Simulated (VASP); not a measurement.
# In3CuO2 (P6/mmm) in VASP: relaxation of cell and atoms with PBE

Aim: the relaxation of cell and atoms of In3CuO2 with PBE.

Everything below comes from runs of VASP 6.6.1. Logs are shortened: lines on timing, memory, paths and dates and some standing lists are left out, and cuts for length are marked.

## (1) The cell of the first run

Symmetry: P6/mmm, No. 191, hexagonal system. Conventional cell: a = 5.941 Å, b = 5.941 Å, c = 3.480 Å, α = 90.00°, β = 90.00°, γ = 120.00°. Within 3.2 Å of In (site symmetry mmm) lie 4 O at 2.44 Å and 4 In at 2.97 Å and 2 Cu at 2.97 Å. Within 3.9 Å of Cu (site symmetry 6/mmm) lie 6 In at 2.97 Å and 2 Cu at 3.48 Å and 12 O at 3.85 Å. Within 3.2 Å of O (site symmetry -6m2) lie 6 In at 2.44 Å.

## (2) Relaxation of cell and atoms, PBE

INCAR

```
PREC = Accurate ; ENCUT = 600
EDIFF = 1E-7 ; ISMEAR = 0
SIGMA = 0.1 ; LREAL = False
LASPH = True ; NELM = 120
ALGO = Normal ; ISIF = 3
LWAVE = False ; LCHARG = False
GGA = PE ; IBRION = 2
NSW = 100 ; EDIFFG = -0.01
GGA_COMPAT = False ; NELMIN = 4
```

KPOINTS

```
regular mesh
0
Gamma
  6 6 12
```

POSCAR

```
In3CuO2
1.0
    5.9412115768      0.0000000000      0.0000000000
   -2.9706057884      5.1452401547      0.0000000000
    0.0000000000      0.0000000000      3.4796035529
In Cu O
3 1 2
Direct
    0.5000000000      0.5000000000      0.5000000000
    0.5000000000      0.0000000000      0.5000000000
    0.0000000000      0.5000000000      0.5000000000
    0.0000000000      0.0000000000      0.5000000000
    0.6666666667      0.3333333333      0.0000000000
    0.3333333333      0.6666666667      0.0000000000
```

Potentials or basis: VASP PAW PBE potentials, release 64 (In_d, Cu, O).

On the command line:

```bash
$ cat potpaw_PBE.64/In_d/POTCAR potpaw_PBE.64/Cu/POTCAR potpaw_PBE.64/O/POTCAR > POTCAR
$ mpirun -np 1 vasp_std > vasp.out
```

OUTCAR:

```text
PREC = Accurate
   ENCUT = 600
   EDIFF = 1E-7
   ISMEAR = 0
   LREAL = False
   LASPH = True
   NELM = 120
   ISIF = 3
   GGA = PE
   IBRION = 2
   NSW = 100
   EDIFFG = -0.01
   NELMIN = 4

 ion  position               nearest neighbor table
   1  0.500  0.500  0.500-   5 2.44   6 2.44   5 2.44   6 2.44   2 2.97   4 2.97   2 2.97   4 2.97
                             3 2.97   3 2.97
   2  0.500  0.000  0.500-   5 2.44   6 2.44   5 2.44   6 2.44   1 2.97   3 2.97   1 2.97   3 2.97
                             4 2.97   4 2.97
   3  0.000  0.500  0.500-   5 2.44   6 2.44   5 2.44   6 2.44   2 2.97   4 2.97   4 2.97   2 2.97
                             1 2.97   1 2.97
   4  0.000  0.000  0.500-   1 2.97   3 2.97   3 2.97   1 2.97   2 2.97   2 2.97
   5  0.667  0.333  0.000-   2 2.44   2 2.44   3 2.44   3 2.44   1 2.44   1 2.44
   6  0.333  0.667  0.000-   2 2.44   2 2.44   3 2.44   3 2.44   1 2.44   1 2.44

  LATTYP: Found a hexagonal cell.
 ALAT       =     5.9412115768
 C/A-ratio  =     0.5856723848

  Lattice vectors:

 A1 = (   5.9412115768,   0.0000000000,   0.0000000000)
 A2 = (  -2.9706057884,   5.1452401547,   0.0000000000)
 A3 = (   0.0000000000,   0.0000000000,   3.4796035529)

Analysis of symmetry for initial positions (statically):
=====================================================================
 Subroutine PRICEL returns:
 Original cell was already a primitive cell.

 Routine SETGRP: Setting up the symmetry group for a
 hexagonal supercell.

 Subroutine GETGRP returns: Found 24 space group operations
 (whereof 24 operations were pure point group operations)
 out of a pool of 24 trial point group operations.

The static configuration has the point symmetry D_6h.

Analysis of symmetry for dynamics (positions and initial velocities):
=====================================================================
 Subroutine PRICEL returns:
 Original cell was already a primitive cell.

 Routine SETGRP: Setting up the symmetry group for a
 hexagonal supercell.

 Subroutine GETGRP returns: Found 24 space group operations
 (whereof 24 operations were pure point group operations)
 out of a pool of 24 trial point group operations.

The dynamic configuration has the point symmetry D_6h.

 Subroutine INISYM returns: Found 24 space group operations
 (whereof 24 operations are pure point group operations),
 and found     1 'primitive' translations

----------------------------------------------------------------------------------------

                                     Primitive cell

  volume of cell :     106.3679

  direct lattice vectors                    reciprocal lattice vectors
     5.941211577  0.000000000  0.000000000     0.168315837  0.097177194  0.000000000
    -2.970605788  5.145240155  0.000000000     0.000000000  0.194354388  0.000000000
     0.000000000  0.000000000  3.479603553     0.000000000  0.000000000  0.287389062

  length of vectors
     5.941211577  5.941211577  3.479603553     0.194354388  0.194354388  0.287389062

  position of ions in fractional coordinates (direct lattice)
     0.500000000  0.500000000  0.500000000
     0.500000000  0.000000000  0.500000000
     0.000000000  0.500000000  0.500000000
     0.000000000  0.000000000  0.500000000
     0.666666667  0.333333333  0.000000000
     0.333333333  0.666666667  0.000000000

  ion indices of the primitive-cell ions
   primitive index   ion index
                 1           1
                 2           2
                 3           3
                 4           4
                 5           5
                 6           6

----------------------------------------------------------------------------------------

 KPOINTS: regular mesh

Automatic generation of k-mesh.
 Grid dimensions read from file:
 generate k-points for:    6    6   12

 Generating k-lattice:

  Cartesian coordinates                     Fractional coordinates (reciprocal lattice)
     0.028052640  0.016196199  0.000000000     0.166666667  0.000000000  0.000000000
     0.000000000  0.032392398  0.000000000     0.000000000  0.166666667  0.000000000
     0.000000000  0.000000000  0.023949088     0.000000000  0.000000000  0.083333333

  Length of vectors
     0.032392398  0.032392398  0.023949088

  Shift w.r.t. Gamma in fractional coordinates (k-lattice)
     0.000000000  0.000000000  0.000000000

 Subroutine IBZKPT returns following result:
 ===========================================

 Found     49 irreducible k-points:

 Following reciprocal coordinates:
            Coordinates               Weight
  0.000000  0.000000  0.000000      1.000000
  0.166667 -0.000000  0.000000      6.000000
  0.333333  0.000000  0.000000      6.000000
  0.500000  0.000000  0.000000      3.000000
  0.166667  0.166667  0.000000      6.000000
  0.333333  0.166667  0.000000     12.000000
[... 16 lines left out ...]
  0.166667 -0.000000  0.250000     12.000000
  0.333333  0.000000  0.250000     12.000000
 [... further k-points ...]
   k-points           NKPTS =     49   k-points in BZ     NKDIM =     49   number of bands    NBANDS=     37
   number of dos      NEDOS =    301   number of ions     NIONS =      6
   total plane-waves  NPLWV =  64512
   dimension x,y,z NGX =    48 NGY =   48 NGZ =   28
   dimension x,y,z NGXF=    96 NGYF=   96 NGZF=   56
   ions per type =               3   1   2
   NGX,Y,Z   is equivalent  to a cutoff of  13.43, 13.43, 13.38 a.u.
   NGXF,Y,Z  is equivalent  to a cutoff of  26.86, 26.86, 26.76 a.u.
 SYSTEM =  unknown system
   PREC   = accura    normal or accurate (medium, high low for compatibility)
   ISTART =      0    job   : 0-new  1-cont  2-samecut
   ICHARG =      2    charge: 1-file 2-atom 10-const
   ISPIN  =      1    spin polarized calculation?
   LNONCOLLINEAR =      F non collinear calculations
   LSORBIT =      F    spin-orbit coupling
   LASPH  =      T    aspherical Exc in radial PAW
   ENCUT  =  600.0 eV  44.10 Ry    6.64 a.u.  11.87 11.87  6.95*2*pi/ulx,y,z
   NELM   =    120;   NELMIN=  4; NELMDL= -5     # of ELM steps
   EDIFF  = 0.1E-06   stopping-criterion for ELM
   LREAL  =      F    real-space projection
   EDIFFG = -.1E-01   stopping-criterion for IOM
   NSW    =    100    number of steps for IOM
   IBRION =      2    ionic relax: 0-MD 1-quasi-New 2-CG
   NFREE  =      1    steps in history (QN), initial steepest desc. (CG)
   ISIF   =      3    stress and relaxation
   ISYM   =      2    0-nonsym 1-usesym 2-fastsym
   POTIM  = 0.5000    time-step for ionic-motion
   TEBEG  =    0.0;   TEEND  =   0.0 temperature during run
   PSTRESS=    0.0 pullay stress
   NELECT =      62.0000    total number of electrons
   NUPDOWN=      -1.0000    fix difference up-down
   EMIN   =  10.00;   EMAX   =-10.00  energy-range for DOS
   EFERMI =   0.00;   METHOD = LEGACY
   ISMEAR =     0;   SIGMA  =   0.10  broadening in eV -4-tet -1-fermi 0-gaus
   EFERMI_NEDOS =   21; number of points for ismear=-14 and -15
   IALGO  =     38    algorithm
   IMIX   =      4    mixing-type and parameters
     AMIX     =   0.40;   BMIX     =  1.00
     AMIX_MAG =   1.60;   BMIX_MAG =  1.00
  volume/ion in A,a.u.               =      17.73       119.63
  Fermi-wavevector in a.u.,A,eV,Ry     =   1.367525  2.584247 25.444587  1.870124
  Thomas-Fermi vector in A             =   2.493570
   LORBIT       =      0    0 simple, 1 ext, 2 COOP (PROOUT), +10 PAW based schemes
   GGA     = PE    functional components
   LHFCALC =     F    Hartree Fock is set to
   AEXX    =    0.0000 exact exchange contribution
   IVDW    =     0    specifies the selected vdW correction
   LEPSILON=     F    determine dielectric tensor
   LRPA    =     F    only Hartree local field effects (RPA)
 conjugate gradient relaxation of ions
 non-spin polarized calculation
 Gauss-broadening in eV      SIGMA  =   0.10
  energy-cutoff  :      600.00
  volume of cell :      106.37
 maximum number of plane-waves:      3590
 NGX is ok and might be reduce to    48
   NGX = 23   NGY = 23   NGZ = 13

--------------------------------------- Ionic step        1  -------------------------------------------

 number of electron      62.0000020 magnetization

 Free energy of the ion-electron system (eV)
  ---------------------------------------------------
  ext. energy  EPLUGINS =         0.00000000
  ---------------------------------------------------
  free energy    TOTEN  =       -23.33077154 eV

  energy without entropy =      -23.32348791  energy(sigma->0) =      -23.32712972

------------------------ aborting loop because EDIFF is reached ----------------------------------------

  FORCE on cell =-STRESS in cart. coord.  units (eV):
  Direction    XX          YY          ZZ          XY          YZ          ZX
  --------------------------------------------------------------------------------------
  -------------------------------------------------------------------------------------
  Total        0.4818757      0.4818757      0.6537259      0.0000000     -0.0000000      0.0000000
  in kB        7.2583050      7.2583050      9.8468160      0.0000000     -0.0000000      0.0000000
  external PRESSURE =       8.1211420 kB  Pullay stress =       0.0000000 kB

 VOLUME and BASIS-vectors are now :
 -----------------------------------------------------------------------------
  energy-cutoff  :      600.00
  volume of cell :      106.37
      direct lattice vectors                 reciprocal lattice vectors
     5.941211577  0.000000000  0.000000000     0.168315837  0.097177194  0.000000000
    -2.970605788  5.145240155  0.000000000     0.000000000  0.194354388  0.000000000
     0.000000000  0.000000000  3.479603553     0.000000000  0.000000000  0.287389062
[... 41 lines left out ...]
 POSITION                                       TOTAL-FORCE (eV/Angst)
 -----------------------------------------------------------------------------------
      1.49106      2.58259      1.74895         0.000000      0.000000      0.000000
      2.98212     -0.00000      1.74895         0.000000      0.000000      0.000000
     -1.49106      2.58259      1.74895        -0.000000     -0.000000      0.000000
     -0.00000     -0.00000      1.74895        -0.000000     -0.000000      0.000000
      2.98212      1.72173     -0.00000         0.000000      0.000000      0.000000
     -0.00000      3.44345     -0.00000        -0.000000     -0.000000     -0.000000
 -----------------------------------------------------------------------------------
    total drift:                               -0.000000      0.000000     -0.000000

  FREE ENERGIE OF THE ION-ELECTRON SYSTEM (eV)
  ---------------------------------------------------
  free  energy   TOTEN  =       -23.3333225005 eV

  energy  without entropy=      -23.3260858182  energy(sigma->0) =      -23.32970416

--------------------------------------- Ionic step        3  -------------------------------------------

 number of electron      62.0000021 magnetization

 Free energy of the ion-electron system (eV)
  ---------------------------------------------------
  ext. energy  EPLUGINS =         0.00000000
  ---------------------------------------------------
  free energy    TOTEN  =       -23.33350666 eV

  energy without entropy =      -23.32626908  energy(sigma->0) =      -23.32988787

 E-fermi :   6.3926     XC(G=0): -10.4635

 val. band max:        6.3835964507   @ k =   0.1667  -0.0000   0.0000
 cond. band min:       6.5570679298   @ k =   0.3333   0.0000   0.1667
 fundamental gap:      0.1734714790
 Fermi energy:         6.3926337108

 k-point     1 :       0.0000    0.0000    0.0000
  band No.  band energies     occupation
      1     -12.0810      2.00000
      2     -11.4970      2.00000
      3      -8.5008      2.00000
      4      -8.3897      2.00000
      5      -8.3897      2.00000
      6      -8.2862      2.00000
[... 949 lines left out ...]
     36      11.4920      0.00000
     37      12.0380      0.00000

 [... further k-points ...]
[... 5 lines left out ...]
  --------------------------------------------------------------------------------------
  -------------------------------------------------------------------------------------
  Total       -0.0029972     -0.0029972      0.0386386      0.0000000     -0.0000000      0.0000000
  in kB       -0.0446872     -0.0446872      0.5760873      0.0000000     -0.0000000      0.0000000
  external PRESSURE =       0.1622376 kB  Pullay stress =       0.0000000 kB

 VOLUME and BASIS-vectors are now :
 -----------------------------------------------------------------------------
  energy-cutoff  :      600.00
  volume of cell :      107.46
      direct lattice vectors                 reciprocal lattice vectors
     5.959309662  0.000000000  0.000000000     0.167804671  0.096882072  0.000000000
    -2.979654831  5.160913556 -0.000000000     0.000000000  0.193764144  0.000000000
    -0.000000000 -0.000000000  3.493983192     0.000000000  0.000000000  0.286206300

 POSITION                                       TOTAL-FORCE (eV/Angst)
 -----------------------------------------------------------------------------------
      1.48983      2.58046      1.74699        -0.000000      0.000000      0.000000
      2.97965     -0.00000      1.74699        -0.000000      0.000000      0.000000
     -1.48983      2.58046      1.74699        -0.000000     -0.000000      0.000000
     -0.00000     -0.00000      1.74699        -0.000000     -0.000000      0.000000
      2.97965      1.72030      3.49398        -0.000000      0.000000     -0.000000
     -0.00000      3.44061     -0.00000         0.000000     -0.000000     -0.000000
 -----------------------------------------------------------------------------------
    total drift:                                0.000000      0.000000     -0.000000

  FREE ENERGIE OF THE ION-ELECTRON SYSTEM (eV)
  ---------------------------------------------------
  free  energy   TOTEN  =       -23.3335066597 eV

  energy  without entropy=      -23.3262690787  energy(sigma->0) =      -23.32988787

 reached required accuracy - stopping structural energy minimisation
```

Run time: 10 min. Hardware: 1 thread of Oxide Virtual Turin-like, shared host; peak memory 0.36 GiB.

What came out:

| Item | Value |
| --- | --- |
| Free energy | -23.3335 eV |
| Relaxed volume | 17.91 Å³/atom |
| Relaxed cell | a = 5.959 Å, b = 5.959 Å, c = 3.494 Å, α = 90.00°, β = 90.00°, γ = 120.00° |
| Space group after relaxing (to 0.1 Å) | P6/mmm (No. 191) |
| Energy gained by relaxing | 0.5 meV/atom |
| Ionic steps | 3 |
| Pressure after relaxing | 0.0 GPa |
| Band gap on the k mesh | zero (bands 31 and 32 overlap by 0.24 eV) |

The path:
```csv
step,energy change (eV),largest force (eV/Å),pressure (GPa),volume (Å³)
1,0.0000,0.0000,0.81,106.37
2,-0.0026,0.0000,-0.20,107.76
3,-0.0027,0.0000,0.02,107.46
```

Final structure:
```
In Cu O
1.0
     5.95931    0.00000    0.00000
    -2.97965    5.16091    0.00000
     0.00000    0.00000    3.49398
In Cu O
3 1 2
Direct
  0.50000 0.50000 0.50000
  0.50000 0.00000 0.50000
  0.00000 0.50000 0.50000
  0.00000 0.00000 0.50000
  0.66667 0.33333 0.00000
  0.33333 0.66667 0.00000
```

Caveat: spin-orbit coupling is left out, which moves the levels of the heavy elements. With open d or f shells a metallic result of PBE can be an artefact of self-interaction; +U or a hybrid may open a gap.

The gap in the log of VASP goes by the Fermi energy; the results here count the filled bands.